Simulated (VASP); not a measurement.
# SmO5 (P6/mmm) in VASP: further runs

SmO5 is run at these levels: PBE; tasks: relaxation of cell and atoms.

All numbers are computed with VASP 6.6.1; they aren't measurements. Logs are shortened: lines on timing, memory, paths and dates and some standing lists are left out, and cuts for length are marked.

## (1) The cell of the first run

Symmetry: P6/mmm, No. 191, hexagonal system. Conventional cell: a = 3.912 Å, b = 3.912 Å, c = 5.823 Å, α = 90.00°, β = 90.00°, γ = 120.00°. Sm (site symmetry 6/mmm) has 6 O at 2.26 Å within 3.0 Å. O (site symmetry -6m2) has 3 Sm at 2.26 Å and 3 O at 2.26 Å within 3.0 Å. O (site symmetry mmm) has 4 O at 1.96 Å within 2.6 Å.

The cell was generated, and may not be a known phase.

## (2) Relaxation of cell and atoms, PBE

Contents of INCAR:

```
ALGO = Normal ; EDIFF = 1E-7
EDIFFG = -0.01 ; ENCUT = 600
GGA = PE ; GGA_COMPAT = F
IBRION = 2 ; ISIF = 3
ISMEAR = 0 ; LASPH = T
LCHARG = F ; LMAXMIX = 6
LREAL = F ; LWAVE = F
NELM = 200 ; NELMIN = 4
NSW = 100 ; PREC = Accurate
SIGMA = 0.1
```

Contents of KPOINTS:

```
k-points
0
Gamma
  12 12 6
```

Contents of POSCAR:

```
SmO5
1.0
    3.9120332238      0.0000000000      0.0000000000
   -1.9560166119      3.3879201523      0.0000000000
    0.0000000000      0.0000000000      5.8230092323
Sm O
1 5
Direct
    0.0000000000      0.0000000000      0.0000000000
    0.3333333333      0.6666666667      0.0000000000
    0.6666666667      0.3333333333      0.0000000000
    0.5000000000      0.0000000000      0.5000000000
    0.5000000000      0.5000000000      0.5000000000
    0.0000000000      0.5000000000      0.5000000000
```

Potentials or basis: VASP PAW PBE potentials, release 64 (Sm_3, O), 4f in core.

Command:

```bash
cat potpaw_PBE.64/Sm_3/POTCAR potpaw_PBE.64/O/POTCAR > POTCAR
mpirun -np 1 vasp_std > vasp.out
```

OUTCAR:

```text
EDIFF = 1E-7
   EDIFFG = -0.01
   ENCUT = 600
   GGA = PE
   IBRION = 2
   ISIF = 3
   ISMEAR = 0
   LASPH = T
   LREAL = F
   NELM = 200
   NELMIN = 4
   NSW = 100
   PREC = Accurate

 ion  position               nearest neighbor table
   1  0.000  0.000  0.000-   2 2.26   3 2.26   3 2.26   2 2.26   3 2.26   2 2.26
   2  0.333  0.667  0.000-   1 2.26   1 2.26   1 2.26
   3  0.667  0.333  0.000-   1 2.26   1 2.26   1 2.26
   4  0.500  0.000  0.500-   5 1.96   6 1.96   5 1.96   6 1.96
   5  0.500  0.500  0.500-   6 1.96   6 1.96   4 1.96   4 1.96
   6  0.000  0.500  0.500-   5 1.96   5 1.96   4 1.96   4 1.96

  LATTYP: Found a hexagonal cell.
 ALAT       =     3.9120332238
 C/A-ratio  =     1.4884866511

  Lattice vectors:

 A1 = (   3.9120332238,   0.0000000000,   0.0000000000)
 A2 = (  -1.9560166119,   3.3879201523,   0.0000000000)
 A3 = (   0.0000000000,   0.0000000000,   5.8230092323)

Analysis of symmetry for initial positions (statically):
=====================================================================
 Subroutine PRICEL returns:
 Original cell was already a primitive cell.

 Routine SETGRP: Setting up the symmetry group for a
 hexagonal supercell.

 Subroutine GETGRP returns: Found 24 space group operations
 (whereof 24 operations were pure point group operations)
 out of a pool of 24 trial point group operations.

The static configuration has the point symmetry D_6h.

Analysis of symmetry for dynamics (positions and initial velocities):
=====================================================================
 Subroutine PRICEL returns:
 Original cell was already a primitive cell.

 Routine SETGRP: Setting up the symmetry group for a
 hexagonal supercell.

 Subroutine GETGRP returns: Found 24 space group operations
 (whereof 24 operations were pure point group operations)
 out of a pool of 24 trial point group operations.

The dynamic configuration has the point symmetry D_6h.

 Subroutine INISYM returns: Found 24 space group operations
 (whereof 24 operations are pure point group operations),
 and found     1 'primitive' translations

----------------------------------------------------------------------------------------

                                     Primitive cell

  volume of cell :      77.1762

  direct lattice vectors                    reciprocal lattice vectors
     3.912033224  0.000000000  0.000000000     0.255621551  0.147583171  0.000000000
    -1.956016612  3.387920152  0.000000000     0.000000000  0.295166342  0.000000000
     0.000000000  0.000000000  5.823009232     0.000000000  0.000000000  0.171732512

  length of vectors
     3.912033224  3.912033224  5.823009232     0.295166342  0.295166342  0.171732512

  position of ions in fractional coordinates (direct lattice)
     0.000000000  0.000000000  0.000000000
     0.333333333  0.666666667  0.000000000
     0.666666667  0.333333333  0.000000000
     0.500000000  0.000000000  0.500000000
     0.500000000  0.500000000  0.500000000
     0.000000000  0.500000000  0.500000000

  ion indices of the primitive-cell ions
   primitive index   ion index
                 1           1
                 2           2
                 3           3
                 4           4
                 5           5
                 6           6

----------------------------------------------------------------------------------------

 KPOINTS: k-points

Automatic generation of k-mesh.
 Grid dimensions read from file:
 generate k-points for:   12   12    6

 Generating k-lattice:

  Cartesian coordinates                     Fractional coordinates (reciprocal lattice)
     0.021301796  0.012298598  0.000000000     0.083333333  0.000000000  0.000000000
     0.000000000  0.024597195  0.000000000     0.000000000  0.083333333  0.000000000
     0.000000000  0.000000000  0.028622085     0.000000000  0.000000000  0.166666667

  Length of vectors
     0.024597195  0.024597195  0.028622085

  Shift w.r.t. Gamma in fractional coordinates (k-lattice)
     0.000000000  0.000000000  0.000000000

 Subroutine IBZKPT returns following result:
 ===========================================

 Found     76 irreducible k-points:

 Following reciprocal coordinates:
            Coordinates               Weight
  0.000000  0.000000  0.000000      1.000000
  0.083333 -0.000000  0.000000      6.000000
  0.166667  0.000000  0.000000      6.000000
  0.250000  0.000000  0.000000      6.000000
  0.333333  0.000000  0.000000      6.000000
  0.416667  0.000000  0.000000      6.000000
[... 16 lines left out ...]
  0.250000  0.000000  0.166667     12.000000
  0.333333  0.000000  0.166667     12.000000
 [... further k-points ...]
   k-points           NKPTS =     76   k-points in BZ     NKDIM =     76   number of bands    NBANDS=     24
   number of dos      NEDOS =    301   number of ions     NIONS =      6
   total plane-waves  NPLWV =  49152
   dimension x,y,z NGX =    32 NGY =   32 NGZ =   48
   dimension x,y,z NGXF=    64 NGYF=   64 NGZF=   96
   ions per type =               1   5
   NGX,Y,Z   is equivalent  to a cutoff of  13.60, 13.60, 13.70 a.u.
   NGXF,Y,Z  is equivalent  to a cutoff of  27.20, 27.20, 27.41 a.u.
 SYSTEM =  unknown system
   PREC   = accura    normal or accurate (medium, high low for compatibility)
   ISTART =      0    job   : 0-new  1-cont  2-samecut
   ICHARG =      2    charge: 1-file 2-atom 10-const
   ISPIN  =      1    spin polarized calculation?
   LNONCOLLINEAR =      F non collinear calculations
   LSORBIT =      F    spin-orbit coupling
   LASPH  =      T    aspherical Exc in radial PAW
   ENCUT  =  600.0 eV  44.10 Ry    6.64 a.u.   7.81  7.81 11.63*2*pi/ulx,y,z
   NELM   =    200;   NELMIN=  4; NELMDL= -5     # of ELM steps
   EDIFF  = 0.1E-06   stopping-criterion for ELM
   LREAL  =      F    real-space projection
   EDIFFG = -.1E-01   stopping-criterion for IOM
   NSW    =    100    number of steps for IOM
   IBRION =      2    ionic relax: 0-MD 1-quasi-New 2-CG
   NFREE  =      1    steps in history (QN), initial steepest desc. (CG)
   ISIF   =      3    stress and relaxation
   ISYM   =      2    0-nonsym 1-usesym 2-fastsym
   POTIM  = 0.5000    time-step for ionic-motion
   TEBEG  =    0.0;   TEEND  =   0.0 temperature during run
   PSTRESS=    0.0 pullay stress
   NELECT =      41.0000    total number of electrons
   NUPDOWN=      -1.0000    fix difference up-down
   EMIN   =  10.00;   EMAX   =-10.00  energy-range for DOS
   EFERMI =   0.00;   METHOD = LEGACY
   ISMEAR =     0;   SIGMA  =   0.10  broadening in eV -4-tet -1-fermi 0-gaus
   EFERMI_NEDOS =   21; number of points for ismear=-14 and -15
   IALGO  =     38    algorithm
   IMIX   =      4    mixing-type and parameters
     AMIX     =   0.40;   BMIX     =  1.00
     AMIX_MAG =   1.60;   BMIX_MAG =  1.00
  volume/ion in A,a.u.               =      12.86        86.80
  Fermi-wavevector in a.u.,A,eV,Ry     =   1.325893  2.505574 23.918927  1.757992
  Thomas-Fermi vector in A             =   2.455320
   LORBIT       =      0    0 simple, 1 ext, 2 COOP (PROOUT), +10 PAW based schemes
   GGA     = PE    functional components
   LHFCALC =     F    Hartree Fock is set to
   AEXX    =    0.0000 exact exchange contribution
   IVDW    =     0    specifies the selected vdW correction
   LEPSILON=     F    determine dielectric tensor
   LRPA    =     F    only Hartree local field effects (RPA)
 conjugate gradient relaxation of ions
 non-spin polarized calculation
 Gauss-broadening in eV      SIGMA  =   0.10
  energy-cutoff  :      600.00
  volume of cell :       77.18
 maximum number of plane-waves:      2598
 NGX is ok and might be reduce to    32
   NGX = 15   NGY = 15   NGZ = 23

--------------------------------------- Ionic step        1  -------------------------------------------

 number of electron      40.9999992 magnetization

 Free energy of the ion-electron system (eV)
  ---------------------------------------------------
  ext. energy  EPLUGINS =         0.00000000
  ---------------------------------------------------
  free energy    TOTEN  =       -30.23634277 eV

  energy without entropy =      -30.17234458  energy(sigma->0) =      -30.20434368

------------------------ aborting loop because EDIFF is reached ----------------------------------------

  FORCE on cell =-STRESS in cart. coord.  units (eV):
  Direction    XX          YY          ZZ          XY          YZ          ZX
  --------------------------------------------------------------------------------------
  -------------------------------------------------------------------------------------
  Total        0.8157236      0.8157236     -0.1611532     -0.0000000      0.0000000      0.0000000
  in kB       16.9344243     16.9344243     -3.3455413     -0.0000000      0.0000000      0.0000000
  external PRESSURE =      10.1744357 kB  Pullay stress =       0.0000000 kB

 VOLUME and BASIS-vectors are now :
 -----------------------------------------------------------------------------
  energy-cutoff  :      600.00
  volume of cell :       77.18
      direct lattice vectors                 reciprocal lattice vectors
     3.912033224  0.000000000  0.000000000     0.255621551  0.147583171  0.000000000
    -1.956016612  3.387920152  0.000000000     0.000000000  0.295166342  0.000000000
     0.000000000  0.000000000  5.823009232     0.000000000  0.000000000  0.171732512
[... 161 lines left out ...]
 POSITION                                       TOTAL-FORCE (eV/Angst)
 -----------------------------------------------------------------------------------
      0.00000      0.00000      0.00000        -0.000000     -0.000000      0.000000
     -0.00000      2.26824     -0.00000        -0.000000      0.000000      0.000000
      1.96435      1.13412      5.78012         0.000000     -0.000000     -0.000000
      1.96435     -0.00000      2.89006        -0.000000     -0.000000      0.000000
      0.98218      1.70118      2.89006        -0.000000     -0.000000      0.000000
     -0.98218      1.70118      2.89006        -0.000000     -0.000000      0.000000
 -----------------------------------------------------------------------------------
    total drift:                               -0.000000      0.000000      0.000000

  FREE ENERGIE OF THE ION-ELECTRON SYSTEM (eV)
  ---------------------------------------------------
  free  energy   TOTEN  =       -30.2407763298 eV

  energy  without entropy=      -30.1764954081  energy(sigma->0) =      -30.20863587

--------------------------------------- Ionic step        6  -------------------------------------------

 number of electron      41.0000010 magnetization

 Free energy of the ion-electron system (eV)
  ---------------------------------------------------
  ext. energy  EPLUGINS =         0.00000000
  ---------------------------------------------------
  free energy    TOTEN  =       -30.24104521 eV

  energy without entropy =      -30.17745375  energy(sigma->0) =      -30.20924948

 E-fermi :   0.5881     XC(G=0): -10.2009

 val. band max:        0.5863728261   @ k =   0.3333   0.1667   0.1667
 cond. band min:       0.5886413624   @ k =   0.1667   0.0000   0.3333
 fundamental gap:      0.0022685363
 Fermi energy:         0.5880814079

 k-point     1 :       0.0000    0.0000    0.0000
  band No.  band energies     occupation
      1     -38.2308      2.00000
      2     -19.0176      2.00000
      3     -17.8031      2.00000
      4     -17.5745      2.00000
      5     -17.5745      2.00000
      6     -17.0586      2.00000
[... 16 lines left out ...]
     23       3.9880      0.00000
     24       3.9880      0.00000
[... 598 lines left out ...]
      2     -19.5024      2.00000
      3     -18.2684      2.00000
      4     -17.7382      2.00000
      5     -17.7302      2.00000
      6     -15.7856      2.00000
[... 16 lines left out ...]
     23       1.6025      0.00000
     24       3.7912      0.00000

 [... further k-points ...]

------------------------ aborting loop because EDIFF is reached ----------------------------------------

  FORCE on cell =-STRESS in cart. coord.  units (eV):
  Direction    XX          YY          ZZ          XY          YZ          ZX
  --------------------------------------------------------------------------------------
  -------------------------------------------------------------------------------------
  Total       -0.0554399     -0.0554399      0.0566547      0.0000000      0.0000000      0.0000000
  in kB       -1.1604278     -1.1604278      1.1858552      0.0000000      0.0000000      0.0000000
  external PRESSURE =      -0.3783335 kB  Pullay stress =       0.0000000 kB

 VOLUME and BASIS-vectors are now :
 -----------------------------------------------------------------------------
  energy-cutoff  :      600.00
  volume of cell :       76.54
      direct lattice vectors                 reciprocal lattice vectors
     3.929967159 -0.000000000  0.000000000     0.254455053  0.146909693  0.000000000
    -1.964983579  3.403451396 -0.000000000     0.000000000  0.293819386  0.000000000
    -0.000000000 -0.000000000  5.722775862     0.000000000  0.000000000  0.174740375

 POSITION                                       TOTAL-FORCE (eV/Angst)
 -----------------------------------------------------------------------------------
      1.96498      3.40345      5.72278        -0.000000     -0.000000     -0.000000
     -0.00000      2.26897     -0.00000         0.000000      0.000000      0.000000
      1.96498      1.13448     -0.00000        -0.000000     -0.000000     -0.000000
      1.96498     -0.00000      2.86139        -0.000000     -0.000000     -0.000000
      0.98249      1.70173      2.86139        -0.000000     -0.000000     -0.000000
      2.94748      1.70173      2.86139        -0.000000      0.000000     -0.000000
 -----------------------------------------------------------------------------------
    total drift:                               -0.000000      0.000000     -0.000000

  FREE ENERGIE OF THE ION-ELECTRON SYSTEM (eV)
  ---------------------------------------------------
  free  energy   TOTEN  =       -30.2410452132 eV

  energy  without entropy=      -30.1774537484  energy(sigma->0) =      -30.20924948

 reached required accuracy - stopping structural energy minimisation
```

Wall time 8.6 min (1 thread of Intel Xeon Platinum 8375C at 2.90GHz (Ice Lake), shared host); peak memory 0.32 GiB.

What came out:

```yaml
Free_energy: -30.2410 eV
Relaxed_volume: 12.76 Å³/atom
Relaxed_cell: a = 3.930 Å, b = 3.930 Å, c = 5.723 Å, α = 90.00°, β = 90.00°, γ = 120.00°
Space_group_after_relaxing_to_0.1_Å: P6/mmm (No. 191)
Energy_gained_by_relaxing: 0.8 meV/atom
Ionic_steps: 6
Pressure_after_relaxing: 0.0 GPa
Band_gap_on_the_k_mesh: zero (an odd number of electrons rules out a gap without spin polarisation)
```

Step by step:
```tsv
step	energy change (eV)	largest force (eV/Å)	pressure (GPa)	volume (Å³)
1	0.0000	0.0000	1.02	77.18
2	-0.0021	0.0000	-0.89	78.09
3	-0.0034	0.0000	-0.18	77.74
4	-0.0037	0.0000	-0.17	77.62
5	-0.0044	0.0000	-0.13	77.26
6	-0.0047	0.0000	-0.04	76.54
```

Final structure:
```xyz
6
Lattice="3.9300 0.0000 0.0000 -1.9650 3.4035 0.0000 0.0000 0.0000 5.7228" Properties=species:S:1:pos:R:3 pbc="T T T"
Sm    1.9650    3.4035    5.7228
O     0.0000    2.2690    0.0000
O     1.9650    1.1345    0.0000
O     1.9650    0.0000    2.8614
O     0.9825    1.7017    2.8614
O     2.9475    1.7017    2.8614
```

Levels at points of the mesh, in eV from the Fermi level:
| k point | band 19 | band 20 | band 21 | band 22 | band 23 | band 24 |
| --- | --- | --- | --- | --- | --- | --- |
| (0.00, 0.00, 0.00) | -0.01 | 0.86 | 0.86 | 2.39 | 3.40 | 3.40 |
| (0.50, 0.00, 0.00) | -0.86 | -0.58 | -0.49 | -0.31 | -0.16 | 3.19 |
| (0.00, 0.00, 0.50) | 0.04 | 0.86 | 0.86 | 2.39 | 3.40 | 3.40 |
| (0.50, 0.00, 0.50) | -0.86 | -0.84 | -0.61 | -0.47 | -0.04 | 3.19 |

Caveat: spin-orbit coupling is left out, which moves the levels of the heavy elements; the 4f electrons are frozen in the core, so they carry no moment and show no levels; an odd number of electrons without spin polarisation forces a metal; a magnetic or distorted state may lie lower; the run has no spin polarisation.

## (3) Relaxation of cell and atoms, PBE

Contents of INCAR:

```
PREC = Accurate
ENCUT = 600
EDIFF = 1E-7
ISMEAR = 0
SIGMA = 0.1
LREAL = False
LASPH = True
NELM = 200
ALGO = Normal
ISIF = 3
LWAVE = False
LCHARG = False
GGA = PE
IBRION = 2
NSW = 100
EDIFFG = -0.01
GGA_COMPAT = False
NELMIN = 4
LMAXMIX = 6
```

Contents of KPOINTS:

```
regular mesh
0
Gamma
  12 12 8
```

Edit POSCAR of step 2 so:

```diff
@@ -2,5 +2,5 @@
 1.0
-    3.9120332238      0.0000000000      0.0000000000
-   -1.9560166119      3.3879201523      0.0000000000
-    0.0000000000      0.0000000000      5.8230092323
+    3.9180477412      0.0000000000      0.0000000000
+   -1.9590238706      3.3931288771      0.0000000000
+    0.0000000000      0.0000000000      5.7969531662
 Sm O
```

Potentials or basis: VASP PAW PBE potentials, release 64 (Sm_3, O), 4f in core.

Command:

```bash
cat potpaw_PBE.64/Sm_3/POTCAR potpaw_PBE.64/O/POTCAR > POTCAR
mpirun -np 1 vasp_std > vasp.out
```

It took 13 min on 1 thread of Intel Xeon Platinum 8375C at 2.90GHz (Ice Lake), shared host; peak memory 0.36 GiB.

It converged, with:

```
Free energy                           : -30.2409 eV
Relaxed volume                        : 12.76 Å³/atom
Relaxed cell                          : a = 3.929 Å, b = 3.929 Å, c = 5.728 Å, α = 90.00°, β = 90.00°, γ = 120.00°
Space group after relaxing (to 0.1 Å) : P6/mmm (No. 191)
Energy gained by relaxing             : 0.3 meV/atom
Ionic steps                           : 7
Pressure after relaxing               : 0.1 GPa
Band gap on the k mesh                : zero (an odd number of electrons rules out a gap without spin polarisation)
```

The path:
```tsv
step	energy change (eV)	largest force (eV/Å)	pressure (GPa)	volume (Å³)
1	0.0000	0.0000	0.63	77.07
2	-0.0008	0.0000	-0.58	77.63
3	-0.0013	0.0000	-0.12	77.41
4	-0.0013	0.0000	-0.13	77.42
5	-0.0015	0.0000	-0.11	77.33
6	-0.0018	0.0000	-0.06	77.07
7	-0.0019	0.0000	0.05	76.56
```

Final structure:
```xyz
6
Lattice="3.9286 0.0000 0.0000 -1.9643 3.4022 0.0000 0.0000 0.0000 5.7283" Properties=species:S:1:pos:R:3 pbc="T T T"
Sm   -1.9643    3.4022    5.7283
O     0.0000    2.2682    0.0000
O     1.9643    1.1341    5.7283
O     1.9643    0.0000    2.8641
O     0.9821    1.7011    2.8641
O    -0.9821    1.7011    2.8641
```

Levels at points of the mesh, in eV from the Fermi level:
```tsv
k point	band 17	band 18	band 19	band 20	band 21	band 22	band 23	band 24
(0.00, 0.00, 0.00)	-0.09	-0.01	-0.01	0.87	0.87	2.40	3.40	3.40
(0.50, 0.00, 0.00)	-1.08	-0.96	-0.86	-0.58	-0.49	-0.31	-0.16	3.19
(0.00, 0.00, 0.50)	-0.05	0.04	0.04	0.86	0.86	2.40	3.40	3.40
(0.50, 0.00, 0.50)	-1.14	-0.93	-0.86	-0.84	-0.61	-0.47	-0.04	3.19
```

Caveat: spin-orbit coupling is left out, which moves the levels of the heavy elements; the 4f electrons are frozen in the core, so they carry no moment and show no levels; an odd number of electrons without spin polarisation forces a metal; a magnetic or distorted state may lie lower; the run has no spin polarisation. With open d or f shells a metallic result of PBE can be an artefact of self-interaction; +U or a hybrid may open a gap.
